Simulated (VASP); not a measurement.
# TiSi (CsCl type) (Pm-3m) in VASP: single point with PBE

Aim: the single point of TiSi (CsCl type) with PBE.

All numbers are computed with VASP 6.6.1; they aren't measurements. Logs are shortened: lines on timing, memory, paths and dates and some standing lists are left out, and cuts for length are marked.

### 1 The cell of the first run

The structure is cubic, space group Pm-3m (No. 221). Conventional cell: a = 3.114 Å, b = 3.114 Å, c = 3.114 Å, α = 90.00°, β = 90.00°, γ = 90.00°. Within 3.6 Å of Ti (site symmetry m-3m) lie 8 Si at 2.70 Å and 6 Ti at 3.11 Å. Si (site symmetry m-3m) has 8 Ti at 2.70 Å and 6 Si at 3.11 Å within 3.6 Å.

### 2 Single point, PBE

Contents of POSCAR:

```
TiSi
1.0
    3.1142322489      0.0000000000      0.0000000000
    0.0000000000      3.1142322489      0.0000000000
    0.0000000000      0.0000000000      3.1142322489
Ti Si
1 1
Direct
    0.0000000000      0.0000000000      0.0000000000
    0.5000000000      0.5000000000      0.5000000000
```

Contents of INCAR.step1:

```
PREC     = Accurate       # precision mode
ENCUT    = 400            # plane-wave cutoff, eV
EDIFF    = 1E-6           # SCF threshold, eV
ISMEAR   = -1             # smearing method
SIGMA    = 0.05           # smearing width, eV
LREAL    = F              # projectors in reciprocal space
LASPH    = T              # aspherical terms in the spheres
NELM     = 120            # most SCF steps
ALGO     = Normal         # electronic algorithm
ISIF     = 2              # what is computed and relaxed
LWAVE    = F              # write WAVECAR
LCHARG   = T              # write CHGCAR
LMAXMIX  = 4              # l up to which the mixer works
GGA      = PE             # functional
NBANDS   = 15             # bands
GGA_COMPAT= F            
NEDOS    = 2001           # points of the DOS
LORBIT   = 11             # projections on sites
```

Contents of KPOINTS.step1:

```
regular mesh
0
Gamma
  14 14 14
```

Contents of INCAR.step2:

```
PREC     = Accurate       # precision mode
ENCUT    = 400            # plane-wave cutoff, eV
EDIFF    = 1E-6           # SCF threshold, eV
ISMEAR   = -5             # smearing method
SIGMA    = 0.05           # smearing width, eV
LREAL    = F              # projectors in reciprocal space
LASPH    = T              # aspherical terms in the spheres
NELM     = 120            # most SCF steps
ALGO     = Normal         # electronic algorithm
ISIF     = 2              # what is computed and relaxed
LWAVE    = F              # write WAVECAR
LCHARG   = F              # write CHGCAR
LMAXMIX  = 4              # l up to which the mixer works
GGA      = PE             # functional
LORBIT   = 11             # projections on sites
NEDOS    = 1001           # points of the DOS
ICHARG   = 11             # starting density
GGA_COMPAT= F
```

Contents of KPOINTS.step2:

```
regular mesh
0
Gamma
  21 21 21
```

Potentials or basis: VASP PAW PBE potentials, release 64 (Ti_sv, Si).

On the command line:

```console
$ cat potpaw_PBE.64/Ti_sv/POTCAR potpaw_PBE.64/Si/POTCAR > POTCAR
$ cp INCAR.step1 INCAR
$ cp KPOINTS.step1 KPOINTS
$ mpirun -np 1 vasp_std > vasp.out
$ cp INCAR.step2 INCAR
$ cp KPOINTS.step2 KPOINTS
$ mpirun -np 1 vasp_std > vasp.out
```

OUTCAR:

```text
PREC = Accurate
   ENCUT = 400
   EDIFF = 1E-6
   ISMEAR = -5
   LREAL = F
   LASPH = T
   NELM = 120
   ISIF = 2
   GGA = PE
   LORBIT = 11
   ICHARG = 11

 ion  position               nearest neighbor table
   1  0.000  0.000  0.000-   2 2.70   2 2.70   2 2.70   2 2.70   2 2.70   2 2.70   2 2.70   2 2.70

   2  0.500  0.500  0.500-   1 2.70   1 2.70   1 2.70   1 2.70   1 2.70   1 2.70   1 2.70   1 2.70

  LATTYP: Found a simple cubic cell.
 ALAT       =     3.1142322489

  Lattice vectors:

 A1 = (   3.1142322489,   0.0000000000,   0.0000000000)
 A2 = (   0.0000000000,   3.1142322489,   0.0000000000)
 A3 = (   0.0000000000,   0.0000000000,   3.1142322489)

Analysis of symmetry for initial positions (statically):
=====================================================================
 Subroutine PRICEL returns:
 Original cell was already a primitive cell.

 Routine SETGRP: Setting up the symmetry group for a
 simple cubic supercell.

 Subroutine GETGRP returns: Found 48 space group operations
 (whereof 48 operations were pure point group operations)
 out of a pool of 48 trial point group operations.

The static configuration has the point symmetry O_h .

Analysis of symmetry for dynamics (positions and initial velocities):
=====================================================================
 Subroutine PRICEL returns:
 Original cell was already a primitive cell.

 Routine SETGRP: Setting up the symmetry group for a
 simple cubic supercell.

 Subroutine GETGRP returns: Found 48 space group operations
 (whereof 48 operations were pure point group operations)
 out of a pool of 48 trial point group operations.

The dynamic configuration has the point symmetry O_h .

 Subroutine INISYM returns: Found 48 space group operations
 (whereof 48 operations are pure point group operations),
 and found     1 'primitive' translations

----------------------------------------------------------------------------------------

                                     Primitive cell

  volume of cell :      30.2032

  direct lattice vectors                    reciprocal lattice vectors
     3.114232249  0.000000000  0.000000000     0.321106430  0.000000000  0.000000000
     0.000000000  3.114232249  0.000000000     0.000000000  0.321106430  0.000000000
     0.000000000  0.000000000  3.114232249     0.000000000  0.000000000  0.321106430

  length of vectors
     3.114232249  3.114232249  3.114232249     0.321106430  0.321106430  0.321106430

  position of ions in fractional coordinates (direct lattice)
     0.000000000  0.000000000  0.000000000
     0.500000000  0.500000000  0.500000000

  ion indices of the primitive-cell ions
   primitive index   ion index
                 1           1
                 2           2

----------------------------------------------------------------------------------------

 KPOINTS: regular mesh

Automatic generation of k-mesh.
 Grid dimensions read from file:
 generate k-points for:   21   21   21

 Generating k-lattice:

  Cartesian coordinates                     Fractional coordinates (reciprocal lattice)
     0.015290782  0.000000000  0.000000000     0.047619048  0.000000000  0.000000000
     0.000000000  0.015290782  0.000000000     0.000000000  0.047619048  0.000000000
     0.000000000  0.000000000  0.015290782     0.000000000  0.000000000  0.047619048

  Length of vectors
     0.015290782  0.015290782  0.015290782

  Shift w.r.t. Gamma in fractional coordinates (k-lattice)
     0.000000000  0.000000000  0.000000000

 TETIRR: Found   4601 inequivalent tetrahedra from    55566

 Subroutine IBZKPT returns following result:
 ===========================================

 Found    286 irreducible k-points:

 Following reciprocal coordinates:
            Coordinates               Weight
  0.000000  0.000000  0.000000      1.000000
  0.047619  0.000000  0.000000      6.000000
  0.095238  0.000000  0.000000      6.000000
  0.142857  0.000000  0.000000      6.000000
  0.190476  0.000000  0.000000      6.000000
  0.238095  0.000000  0.000000      6.000000
[... 16 lines left out ...]
  0.142857  0.095238  0.000000     24.000000
  0.190476  0.095238  0.000000     24.000000
 [... further k-points ...]
   k-points           NKPTS =    286   k-points in BZ     NKDIM =    286   number of bands    NBANDS=     12
   number of dos      NEDOS =   1001   number of ions     NIONS =      2
   total plane-waves  NPLWV =   8000
   dimension x,y,z NGX =    20 NGY =   20 NGZ =   20
   dimension x,y,z NGXF=    40 NGYF=   40 NGZF=   40
   ions per type =               1   1
   NGX,Y,Z   is equivalent  to a cutoff of  10.68, 10.68, 10.68 a.u.
   NGXF,Y,Z  is equivalent  to a cutoff of  21.35, 21.35, 21.35 a.u.
 SYSTEM =  unknown system
   PREC   = accura    normal or accurate (medium, high low for compatibility)
   ISTART =      0    job   : 0-new  1-cont  2-samecut
   ICHARG =     11    charge: 1-file 2-atom 10-const
   ISPIN  =      1    spin polarized calculation?
   LNONCOLLINEAR =      F non collinear calculations
   LSORBIT =      F    spin-orbit coupling
   LASPH  =      T    aspherical Exc in radial PAW
   ENCUT  =  400.0 eV  29.40 Ry    5.42 a.u.   5.08  5.08  5.08*2*pi/ulx,y,z
   NELM   =    120;   NELMIN=  2; NELMDL=  0     # of ELM steps
   EDIFF  = 0.1E-05   stopping-criterion for ELM
   LREAL  =      F    real-space projection
   EDIFFG = 0.1E-04   stopping-criterion for IOM
   NSW    =      0    number of steps for IOM
   IBRION =     -1    ionic relax: 0-MD 1-quasi-New 2-CG
   NFREE  =      0    steps in history (QN), initial steepest desc. (CG)
   ISIF   =      2    stress and relaxation
   ISYM   =      2    0-nonsym 1-usesym 2-fastsym
   POTIM  = 0.5000    time-step for ionic-motion
   TEBEG  =    0.0;   TEEND  =   0.0 temperature during run
   PSTRESS=    0.0 pullay stress
   NELECT =      16.0000    total number of electrons
   NUPDOWN=      -1.0000    fix difference up-down
   EMIN   =  10.00;   EMAX   =-10.00  energy-range for DOS
   EFERMI =   0.00;   METHOD = LEGACY
   ISMEAR =    -5;   SIGMA  =   0.05  broadening in eV -4-tet -1-fermi 0-gaus
   EFERMI_NEDOS =   21; number of points for ismear=-14 and -15
   IALGO  =     38    algorithm
   IMIX   =      4    mixing-type and parameters
     AMIX     =   0.40;   BMIX     =  1.00
     AMIX_MAG =   1.60;   BMIX_MAG =  1.00
  volume/ion in A,a.u.               =      15.10       101.91
  Fermi-wavevector in a.u.,A,eV,Ry     =   1.324638  2.503203 23.873673  1.754665
  Thomas-Fermi vector in A             =   2.454158
   LORBIT       =     11    0 simple, 1 ext, 2 COOP (PROOUT), +10 PAW based schemes
   GGA     = PE    functional components
   LHFCALC =     F    Hartree Fock is set to
   AEXX    =    0.0000 exact exchange contribution
   IVDW    =     0    specifies the selected vdW correction
   LEPSILON=     F    determine dielectric tensor
   LRPA    =     F    only Hartree local field effects (RPA)
 non-spin polarized calculation
 Fermi weights with tetrahedron method with Bloechl corrections
  energy-cutoff  :      400.00
  volume of cell :       30.20
 maximum number of plane-waves:       558

 number of electron      16.0000015 magnetization

 Free energy of the ion-electron system (eV)
  ---------------------------------------------------
  ext. energy  EPLUGINS =         0.00000000
  ---------------------------------------------------
  free energy    TOTEN  =       -13.79280647 eV

  energy without entropy =      -13.79280647  energy(sigma->0) =      -13.79280647

 E-fermi :   9.6911     XC(G=0): -11.5938

 val. band max:        9.7251473897   @ k =   0.2857   0.2857   0.0952
 cond. band min:       9.6786679469   @ k =   0.3333   0.1429   0.0952
 fundamental gap:     -0.0464794427
 Fermi energy:         9.6910559323

 k-point     1 :       0.0000    0.0000    0.0000
  band No.  band energies     occupation
      1     -46.9851      2.00000
      2     -23.1849      2.00000
      3     -23.1849      2.00000
      4     -23.1849      2.00000
      5      -1.5560      2.00000
      6       8.1695      2.00000
      7       8.1695      2.00000
      8      11.7130      0.00000
      9      11.7130      0.00000
     10      11.7130      0.00000
     11      12.1729      0.00000
     12      12.1729      0.00000

 k-point     2 :       0.0476    0.0000    0.0000
  band No.  band energies     occupation
      1     -46.9851      2.00000
      2     -23.1899      2.00000
      3     -23.1845      2.00000
      4     -23.1845      2.00000
      5      -1.5209      2.00000
      6       8.1177      2.00000
      7       8.1879      2.00000
      8      11.4622      0.00000
      9      11.4622      0.00000
     10      11.7185      0.00000
     11      12.0809      0.00000
     12      12.4476      0.00000

 k-point     3 :       0.0952    0.0000    0.0000
  band No.  band energies     occupation
      1     -46.9839      2.00000
      2     -23.2041      2.00000
      3     -23.1832      2.00000
      4     -23.1832      2.00000
      5      -1.4143      2.00000
      6       7.9483      2.00000
      7       8.2434      2.00000
      8      11.0928      0.00000
      9      11.0928      0.00000
     10      11.7347      0.00000
     11      11.8767      0.00000
     12      12.8902      0.00000
[... 286 lines left out ...]
 k-point    23 :       0.1429    0.0952    0.0000
  band No.  band energies     occupation
      1     -46.9805      2.00000
      2     -23.2245      2.00000
      3     -23.2000      2.00000
      4     -23.1795      2.00000
      5      -1.1018      2.00000
      6       7.6851      2.00000
      7       8.1652      2.00000
      8      10.2806      0.00000
      9      10.6638      0.00000
     10      11.5698      0.00000
     11      12.1230      0.00000
     12      13.0677      0.00000

 k-point    24 :       0.1905    0.0952    0.0000
  band No.  band energies     occupation
      1     -46.9779      2.00000
      2     -23.2525      2.00000
      3     -23.1973      2.00000
      4     -23.1770      2.00000
      5      -0.8638      2.00000
      6       7.2285      2.00000
      7       8.2659      2.00000
      8      10.0573      0.00000
      9      10.4019      0.00000
     10      11.5846      0.00000
     11      12.0006      0.00000
     12      13.4746      0.00000

 [... further k-points ...]

------------------------ aborting loop because EDIFF is reached ----------------------------------------

  FORCE on cell =-STRESS in cart. coord.  units (eV):
  Direction    XX          YY          ZZ          XY          YZ          ZX
  --------------------------------------------------------------------------------------
  -------------------------------------------------------------------------------------
  Total       -0.1203900     -0.1203900     -0.1203900     -0.0000000      0.0000000     -0.0000000
  in kB       -6.3862782     -6.3862782     -6.3862782     -0.0000000      0.0000000     -0.0000000
  external PRESSURE =      -6.3862782 kB  Pullay stress =       0.0000000 kB

 VOLUME and BASIS-vectors are now :
 -----------------------------------------------------------------------------
  energy-cutoff  :      400.00
  volume of cell :       30.20
      direct lattice vectors                 reciprocal lattice vectors
     3.114232249  0.000000000  0.000000000     0.321106430  0.000000000  0.000000000
     0.000000000  3.114232249  0.000000000     0.000000000  0.321106430  0.000000000
     0.000000000  0.000000000  3.114232249     0.000000000  0.000000000  0.321106430

 POSITION                                       TOTAL-FORCE (eV/Angst)
 -----------------------------------------------------------------------------------
      0.00000      0.00000      0.00000         0.000000      0.000000      0.000000
      1.55712      1.55712      1.55712         0.000000      0.000000      0.000000
 -----------------------------------------------------------------------------------
    total drift:                                0.000000      0.000000     -0.000000

  FREE ENERGIE OF THE ION-ELECTRON SYSTEM (eV)
  ---------------------------------------------------
  free  energy   TOTEN  =       -13.7928064750 eV

  energy  without entropy=      -13.7928064750  energy(sigma->0) =      -13.79280647

 total charge

# of ion       s       p       d       tot
------------------------------------------
    1        2.190   6.118   2.005  10.314
    2        0.789   0.850   0.000   1.639
--------------------------------------------------
tot          2.979   6.968   2.005  11.952
```

It took 97 s on 1 thread of Intel Xeon 8481C, shared host; peak memory 0.19 GiB.

What came out:

| Quantity | Value |
| --- | --- |
| Valence electrons inside the program's atomic spheres | Ti 10.31; Si 1.64 |
